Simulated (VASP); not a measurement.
ZrNb2N4:

```xyz
7
Lattice="2.8881 0.0000 0.0000 -1.4440 2.5012 0.0000 0.0000 0.0000 11.5656" Properties=species:S:1:pos:R:3 pbc="T T T"
Zr    0.0000    0.0000    6.0424
Nb    0.0000    0.0000    8.9425
Nb    1.4440    0.8337    2.6741
N     0.0000    0.0000    3.9973
N     1.4440    0.8337    7.6002
N     1.4440    0.8337   10.2232
N     0.0000    0.0000    1.3931
```

The cell was generated, and may not be a known phase.

* Program: VASP 6.6.1
* Task: relaxation of cell and atoms
* Functional: PBE
* Potentials or basis: VASP PAW PBE potentials, release 64 (Zr_sv, Nb_sv, N)
* Cutoff: 600 eV
* k mesh: 5 × 5 × 1
* Occupations: gaussian, width 0.15 eV
* Spin: no spin polarisation

At the start: pressure 19.1 GPa; volume 11.94 Å³/atom.

**Question.** How do energy, volume and symmetry change on relaxing?

**Answer.** Over 9 steps the energy falls by 316.8 meV/atom and the volume is 13.36 Å³/atom (+12.0 %); space group P3m1 (No. 156, to 0.1 Å) before and after.

The path:
```tsv
step	energy change (eV)	largest force (eV/Å)	pressure (GPa)	volume (Å³)
1	0.0000	6.0301	19.07	83.55
2	-1.6733	1.9207	-11.08	101.33
3	-2.1074	1.5558	-4.03	94.76
4	-2.1331	0.9861	6.70	91.28
5	-2.2102	0.3763	1.39	92.87
6	-2.2102	0.3507	1.50	92.83
7	-2.2131	0.3200	-1.00	93.95
8	-2.2171	0.1251	0.06	93.46
9	-2.2178	0.0504	-0.05	93.55
```

Final structure:
```xyz
7
Lattice="3.0993 0.0000 0.0000 -1.5497 2.6841 0.0000 0.0000 0.0000 11.2462" Properties=species:S:1:pos:R:3 pbc="T T T"
Zr    0.0000    0.0000    5.8690
Nb    0.0000    0.0000    8.8775
Nb    1.5497    0.8947    2.4921
N    -1.5497    2.6841    3.8356
N     1.5497    0.8947    7.3400
N     1.5497    0.8947    9.8304
N     0.0000    0.0000    1.4996
```

Caveat: the k points lie up to 0.56 Å⁻¹ apart in the final cell; the relaxation stopped at a loose force limit of 0.08 eV/Å, so its end isn't a converged minimum.

Timing: the PBE cell relaxation behind this (7 atoms in its input) took 5.8 min on one MPI rank of Intel Xeon (Emerald Rapids). The command was `mpirun -np 1 vasp_std > vasp.out`. The host was shared with other jobs.
